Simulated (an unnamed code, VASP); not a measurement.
**Two plane-wave programs on Be2CuGe2**

Contents of INCAR:

```
PREC = Accurate
ENCUT = 520
EDIFF = 1E-7
ISMEAR = -1
SIGMA = 0.1
LREAL = False
LASPH = True
NELM = 60
ALGO = Normal
ISIF = 2
LWAVE = False
LCHARG = True
GGA = PE
LELF = True
LVHAR = True
NBANDS = 54
```

File KPOINTS:

```
Automatic mesh
0
Gamma
  9 9 4
```

POSCAR

```
Be2CuGe2
1.0
    3.7381310000      0.0000000000      0.0000000000
    0.0000000000      3.7381310000      0.0000000000
    0.0000000000      0.0000000000      9.2244440000
Ge Cu Be
4 2 4
Direct
    0.2500000000      0.2500000000      0.3680000000
    0.7500000000      0.7500000000      0.6320000000
    0.7500000000      0.2500000000      0.0000000000
    0.2500000000      0.7500000000      0.0000000000
    0.2500000000      0.2500000000      0.7490000000
    0.7500000000      0.7500000000      0.2510000000
    0.2500000000      0.2500000000      0.1080000000
    0.7500000000      0.7500000000      0.8920000000
    0.7500000000      0.2500000000      0.5000000000
    0.2500000000      0.7500000000      0.5000000000
```

Input for the unnamed code:

```yaml
crystal:
  lattice:
    - [3.738131, 0.0, 0.0]
    - [0.0, 3.738131, 0.0]
    - [0.0, 0.0, 9.224444]
  atoms:
    - { symbol: Ge, position: [0.25, 0.25, 0.368] }
    - { symbol: Ge, position: [0.75, 0.75, 0.632] }
    - { symbol: Cu, position: [0.25, 0.25, 0.749] }
    - { symbol: Cu, position: [0.75, 0.75, 0.251] }
    - { symbol: Be, position: [0.25, 0.25, 0.108] }
    - { symbol: Be, position: [0.75, 0.75, 0.892] }
    - { symbol: Ge, position: [0.75, 0.25, 0.0] }
    - { symbol: Ge, position: [0.25, 0.75, 0.0] }
    - { symbol: Be, position: [0.75, 0.25, 0.5] }
    - { symbol: Be, position: [0.25, 0.75, 0.5] }
  symmetry: { tolerance: 0.0003 }
kpoints:
  mp_grid: { grid: [9, 9, 4], shift: [0, 0, 0] }
  band_path:
    path:
      - [0.0, 0.0, 0.0]
      - [0.0, 0.5, 0.0]
      - [0.5, 0.5, 0.0]
      - [0.0, 0.0, 0.0]
      - [0.0, 0.0, 0.5]
      - [0.0, 0.5, 0.5]
      - [0.5, 0.5, 0.5]
      - [0.0, 0.0, 0.5]
      - [0.0, 0.5, 0.0]
      - [0.0, 0.5, 0.5]
      - [0.5, 0.5, 0.0]
    npoints: 6
magnetization:
  spin_polarized: false
scf:
  occupations: { method: fermi_dirac }
  lower_state_search: "off"
  max_iter: 200
hamiltonian:
  pseudopotentials: { kind: paw }
  xc: pbe
basis:
  ecutwfc: 420
  fft_grid_basis: typed
output:
  forces: true
  stress: true
  eigenvalues: true
  bader: true
  populations: true
  elf: true
  write_potential: true
  volumetric_format: npy
  dos:
    e_range: [-12, 8]
    de: 0.05
    projected: { site_lists: { Be: [Be], Cu: [Cu], Ge: [Ge] } }
checkpoint:
  read: saved_state
```

Alike in both runs: task single point; functional PBE; k mesh 9 × 9 × 4; no spin polarisation.

|  | VASP | unnamed code |
| --- | --- | --- |
| version | VASP 6.6.1 | unnamed code |
| potentials or method | VASP PAW PBE potentials, release 64 (Ge_d, Cu, Be) | PAW plane waves |
| plane-wave cutoff (eV) | 520 | 420 |
| occupations | fermi-dirac, width 0.1 eV | fermi-dirac |
| valence electrons in the cell | 86 | 102 |

VASP gave:

- pressure (GPa): 15.5
- rms of the force components (eV/Å): 1.298

What did the unnamed code give for the same quantities?

Pressure (GPa): 15.4; rms of the force components (eV/Å): 1.298.

VASP's potentials hold 86 valence electrons a cell and the unnamed code's 102, so a difference there can come from the potentials and not from the codes.
